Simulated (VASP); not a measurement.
# BaF2 (Fm-3m) in VASP: single point with PBE

Aim: the single point of BaF2 with PBE.

Everything below comes from runs of VASP 6.6.1. Logs are shortened: lines on timing, memory, paths and dates and some standing lists are left out, and cuts for length are marked.

**1. The cell of the first run**

Symmetry: Fm-3m, No. 225, cubic system. The conventional cell has a = 6.226 Å, b = 6.226 Å, c = 6.226 Å, α = 90.00°, β = 90.00°, γ = 90.00°. Ba (site symmetry m-3m) has 8 F at 2.70 Å within 3.6 Å. F (site symmetry -43m) has 4 Ba at 2.70 Å and 6 F at 3.11 Å within 3.6 Å.

**2. Single point, PBE**

INCAR

```
PREC = Accurate
ENCUT = 1350
EDIFF = 1E-6
ISMEAR = 0
SIGMA = 0.1
LREAL = F
LASPH = T
NELM = 120
ALGO = Normal
ISIF = 2
LWAVE = F
LCHARG = T
GGA = PE
LELF = T
LVHAR = T
NBANDS = 19
GGA_COMPAT = F
```

KPOINTS

```
Automatic mesh
0
Gamma
  6 6 6
```

POSCAR

```
BaF2
1.0
    0.0000000000      3.1128650000      3.1128650000
    3.1128650000      0.0000000000      3.1128650000
    3.1128650000      3.1128650000      0.0000000000
Ba F
1 2
Direct
    0.0000000000      0.0000000000      0.0000000000
    0.2500000000      0.2500000000      0.2500000000
    0.7500000000      0.7500000000      0.7500000000
```

Potentials or basis: VASP PAW PBE potentials, release 64 (Ba_sv, F_h).

Command:

```sh
$ cat potpaw_PBE.64/Ba_sv/POTCAR potpaw_PBE.64/F_h/POTCAR > POTCAR
$ mpirun -np 1 vasp_std > vasp.out
```

OUTCAR:

```text
PREC = Accurate
   ENCUT = 1350
   EDIFF = 1E-6
   ISMEAR = 0
   LREAL = F
   LASPH = T
   NELM = 120
   ISIF = 2
   GGA = PE

 ion  position               nearest neighbor table
   1  0.000  0.000  0.000-   3 2.70   3 2.70   3 2.70   2 2.70   3 2.70   2 2.70   2 2.70   2 2.70

   2  0.250  0.250  0.250-   1 2.70   1 2.70   1 2.70   1 2.70
   3  0.750  0.750  0.750-   1 2.70   1 2.70   1 2.70   1 2.70

  LATTYP: Found a face centered cubic cell.
 ALAT       =     6.2257300000

  Lattice vectors:

 A1 = (   0.0000000000,   3.1128650000,   3.1128650000)
 A2 = (   3.1128650000,   0.0000000000,   3.1128650000)
 A3 = (   3.1128650000,   3.1128650000,   0.0000000000)

Analysis of symmetry for initial positions (statically):
=====================================================================
 Subroutine PRICEL returns:
 Original cell was already a primitive cell.

 Routine SETGRP: Setting up the symmetry group for a
 face centered cubic supercell.

 Subroutine GETGRP returns: Found 48 space group operations
 (whereof 48 operations were pure point group operations)
 out of a pool of 48 trial point group operations.

The static configuration has the point symmetry O_h .

Analysis of symmetry for dynamics (positions and initial velocities):
=====================================================================
 Subroutine PRICEL returns:
 Original cell was already a primitive cell.

 Routine SETGRP: Setting up the symmetry group for a
 face centered cubic supercell.

 Subroutine GETGRP returns: Found 48 space group operations
 (whereof 48 operations were pure point group operations)
 out of a pool of 48 trial point group operations.

The dynamic configuration has the point symmetry O_h .

 Subroutine INISYM returns: Found 48 space group operations
 (whereof 48 operations are pure point group operations),
 and found     1 'primitive' translations

----------------------------------------------------------------------------------------

                                     Primitive cell

  volume of cell :      60.3269

  direct lattice vectors                    reciprocal lattice vectors
     0.000000000  3.112865000  3.112865000    -0.160623734  0.160623734  0.160623734
     3.112865000  0.000000000  3.112865000     0.160623734 -0.160623734  0.160623734
     3.112865000  3.112865000  0.000000000     0.160623734  0.160623734 -0.160623734

  length of vectors
     4.402255901  4.402255901  4.402255901     0.278208468  0.278208468  0.278208468

  position of ions in fractional coordinates (direct lattice)
     0.000000000  0.000000000  0.000000000
     0.250000000  0.250000000  0.250000000
     0.750000000  0.750000000  0.750000000

  ion indices of the primitive-cell ions
   primitive index   ion index
                 1           1
                 2           2
                 3           3

----------------------------------------------------------------------------------------

 KPOINTS: Automatic mesh

Automatic generation of k-mesh.
 Grid dimensions read from file:
 generate k-points for:    6    6    6

 Generating k-lattice:

  Cartesian coordinates                     Fractional coordinates (reciprocal lattice)
    -0.026770622  0.026770622  0.026770622     0.166666667  0.000000000  0.000000000
     0.026770622 -0.026770622  0.026770622     0.000000000  0.166666667  0.000000000
     0.026770622  0.026770622 -0.026770622     0.000000000  0.000000000  0.166666667

  Length of vectors
     0.046368078  0.046368078  0.046368078

  Shift w.r.t. Gamma in fractional coordinates (k-lattice)
     0.000000000  0.000000000  0.000000000

 Subroutine IBZKPT returns following result:
 ===========================================

 Found     16 irreducible k-points:

 Following reciprocal coordinates:
            Coordinates               Weight
  0.000000  0.000000  0.000000      1.000000
  0.166667  0.000000  0.000000      8.000000
  0.333333  0.000000  0.000000      8.000000
  0.500000  0.000000  0.000000      4.000000
  0.166667  0.166667  0.000000      6.000000
  0.333333  0.166667  0.000000     24.000000
[... 8 lines left out ...]
 -0.333333  0.333333  0.166667     24.000000
 -0.333333  0.500000  0.166667     12.000000
   k-points           NKPTS =     16   k-points in BZ     NKDIM =     16   number of bands    NBANDS=     19
   number of dos      NEDOS =    301   number of ions     NIONS =      3
   total plane-waves  NPLWV = 157464
   dimension x,y,z NGX =    54 NGY =   54 NGZ =   54
   dimension x,y,z NGXF=   108 NGYF=  108 NGZF=  108
   ions per type =               1   2
   NGX,Y,Z   is equivalent  to a cutoff of  20.39, 20.39, 20.39 a.u.
   NGXF,Y,Z  is equivalent  to a cutoff of  40.78, 40.78, 40.78 a.u.
 SYSTEM =  unknown system
   PREC   = accura    normal or accurate (medium, high low for compatibility)
   ISTART =      0    job   : 0-new  1-cont  2-samecut
   ICHARG =      2    charge: 1-file 2-atom 10-const
   ISPIN  =      1    spin polarized calculation?
   LNONCOLLINEAR =      F non collinear calculations
   LSORBIT =      F    spin-orbit coupling
   LASPH  =      T    aspherical Exc in radial PAW
   ENCUT  = 1350.0 eV  99.22 Ry    9.96 a.u.  13.19 13.19 13.19*2*pi/ulx,y,z
   NELM   =    120;   NELMIN=  2; NELMDL= -5     # of ELM steps
   EDIFF  = 0.1E-05   stopping-criterion for ELM
   LREAL  =      F    real-space projection
   EDIFFG = 0.1E-04   stopping-criterion for IOM
   NSW    =      0    number of steps for IOM
   IBRION =     -1    ionic relax: 0-MD 1-quasi-New 2-CG
   NFREE  =      0    steps in history (QN), initial steepest desc. (CG)
   ISIF   =      2    stress and relaxation
   ISYM   =      2    0-nonsym 1-usesym 2-fastsym
   POTIM  = 0.5000    time-step for ionic-motion
   TEBEG  =    0.0;   TEEND  =   0.0 temperature during run
   PSTRESS=    0.0 pullay stress
   NELECT =      24.0000    total number of electrons
   NUPDOWN=      -1.0000    fix difference up-down
   EMIN   =  10.00;   EMAX   =-10.00  energy-range for DOS
   EFERMI =   0.00;   METHOD = LEGACY
   ISMEAR =     0;   SIGMA  =   0.10  broadening in eV -4-tet -1-fermi 0-gaus
   EFERMI_NEDOS =   21; number of points for ismear=-14 and -15
   IALGO  =     38    algorithm
   IMIX   =      4    mixing-type and parameters
     AMIX     =   0.40;   BMIX     =  1.00
     AMIX_MAG =   1.60;   BMIX_MAG =  1.00
  volume/ion in A,a.u.               =      20.11       135.70
  Fermi-wavevector in a.u.,A,eV,Ry     =   1.204042  2.275309 19.724598  1.449717
  Thomas-Fermi vector in A             =   2.339778
   LORBIT       =      0    0 simple, 1 ext, 2 COOP (PROOUT), +10 PAW based schemes
   GGA     = PE    functional components
   LHFCALC =     F    Hartree Fock is set to
   AEXX    =    0.0000 exact exchange contribution
   IVDW    =     0    specifies the selected vdW correction
   LEPSILON=     F    determine dielectric tensor
   LRPA    =     F    only Hartree local field effects (RPA)
 non-spin polarized calculation
 Gauss-broadening in eV      SIGMA  =   0.10
  energy-cutoff  :     1350.00
  volume of cell :       60.33
 maximum number of plane-waves:      6855
 NGX is ok and might be reduce to    54

 number of electron      23.9999998 magnetization

 Free energy of the ion-electron system (eV)
  ---------------------------------------------------
  ext. energy  EPLUGINS =         0.00000000
  ---------------------------------------------------
  free energy    TOTEN  =       -17.13441219 eV

  energy without entropy =      -17.13441219  energy(sigma->0) =      -17.13441219

 E-fermi :  -1.2973     XC(G=0):  -8.6424

 val. band max:       -1.8473632932   @ k =  -0.1667   0.1667   0.0000
 cond. band min:       4.8799171722   @ k =   0.0000   0.0000   0.0000
 fundamental gap:      6.7272804654
 Fermi energy:        -1.2972727597

 k-point     1 :       0.0000    0.0000    0.0000
  band No.  band energies     occupation
      1     -24.9631      2.00000
      2     -20.7490      2.00000
      3     -20.7160      2.00000
      4      -9.8205      2.00000
      5      -9.8205      2.00000
      6      -9.8205      2.00000
[... 11 lines left out ...]
     18       9.4535      0.00000
     19      13.5308      0.00000

 k-point     2 :       0.1667    0.0000    0.0000
  band No.  band energies     occupation
      1     -24.9162      2.00000
      2     -20.7836      2.00000
      3     -20.7647      2.00000
      4      -9.8655      2.00000
      5      -9.8596      2.00000
      6      -9.8596      2.00000
[... 11 lines left out ...]
     18       9.4803      0.00000
     19      12.4950      0.00000

 k-point     3 :       0.3333    0.0000    0.0000
  band No.  band energies     occupation
      1     -24.8176      2.00000
      2     -20.9129      2.00000
      3     -20.8077      2.00000
      4      -9.9425      2.00000
      5      -9.9346      2.00000
      6      -9.9346      2.00000
[... 11 lines left out ...]
     18       9.5744      0.00000
     19      11.5694      0.00000

 k-point     4 :       0.5000    0.0000    0.0000
  band No.  band energies     occupation
      1     -24.7656      2.00000
      2     -20.9822      2.00000
      3     -20.8275      2.00000
      4      -9.9756      2.00000
      5      -9.9708      2.00000
      6      -9.9708      2.00000
[... 231 lines left out ...]
     18      10.4759      0.00000
     19      12.5285      0.00000

 k-point    15 :      -0.3333    0.3333    0.1667
  band No.  band energies     occupation
      1     -24.7140      2.00000
      2     -20.9678      2.00000
      3     -20.9288      2.00000
      4     -10.1503      2.00000
      5      -9.9410      2.00000
      6      -9.9405      2.00000
[... 11 lines left out ...]
     18      11.4562      0.00000
     19      12.0640      0.00000

 k-point    16 :      -0.3333    0.5000    0.1667
  band No.  band energies     occupation
      1     -24.6963      2.00000
      2     -21.0091      2.00000
      3     -20.9161      2.00000
      4     -10.2030      2.00000
      5     -10.0605      2.00000
      6      -9.8001      2.00000
[... 11 lines left out ...]
     18      12.4848      0.00000
     19      12.7329      0.00000

------------------------ aborting loop because EDIFF is reached ----------------------------------------

  FORCE on cell =-STRESS in cart. coord.  units (eV):
  Direction    XX          YY          ZZ          XY          YZ          ZX
  --------------------------------------------------------------------------------------
  -------------------------------------------------------------------------------------
  Total        0.5463251      0.5463251      0.5463251     -0.0000000     -0.0000000      0.0000000
  in kB       14.5094488     14.5094488     14.5094488     -0.0000000     -0.0000000      0.0000000
  external PRESSURE =      14.5094488 kB  Pullay stress =       0.0000000 kB

 VOLUME and BASIS-vectors are now :
 -----------------------------------------------------------------------------
  energy-cutoff  :     1350.00
  volume of cell :       60.33
      direct lattice vectors                 reciprocal lattice vectors
     0.000000000  3.112865000  3.112865000    -0.160623734  0.160623734  0.160623734
     3.112865000  0.000000000  3.112865000     0.160623734 -0.160623734  0.160623734
     3.112865000  3.112865000  0.000000000     0.160623734  0.160623734 -0.160623734

 POSITION                                       TOTAL-FORCE (eV/Angst)
 -----------------------------------------------------------------------------------
      0.00000      0.00000      0.00000        -0.000000      0.000000      0.000000
      1.55643      1.55643      1.55643        -0.000000     -0.000000      0.000000
      4.66930      4.66930      4.66930         0.000000      0.000000     -0.000000
 -----------------------------------------------------------------------------------
    total drift:                                0.000000      0.000000      0.000000

  FREE ENERGIE OF THE ION-ELECTRON SYSTEM (eV)
  ---------------------------------------------------
  free  energy   TOTEN  =       -17.1344121896 eV

  energy  without entropy=      -17.1344121896  energy(sigma->0) =      -17.13441219
```

Run time: 76 s. Hardware: 1 thread of AMD EPYC 7R13 (Zen 3), shared host; peak memory 0.39 GiB.

What came out:

```yaml
Free_energy: -17.1344 eV
Pressure: 1.5 GPa
Band_gap_on_the_k_mesh: 6.73 eV (least direct gap 6.79 eV)
```

Caveat: spin-orbit coupling is left out, which moves the levels of the heavy elements. A k mesh can miss the band edges.
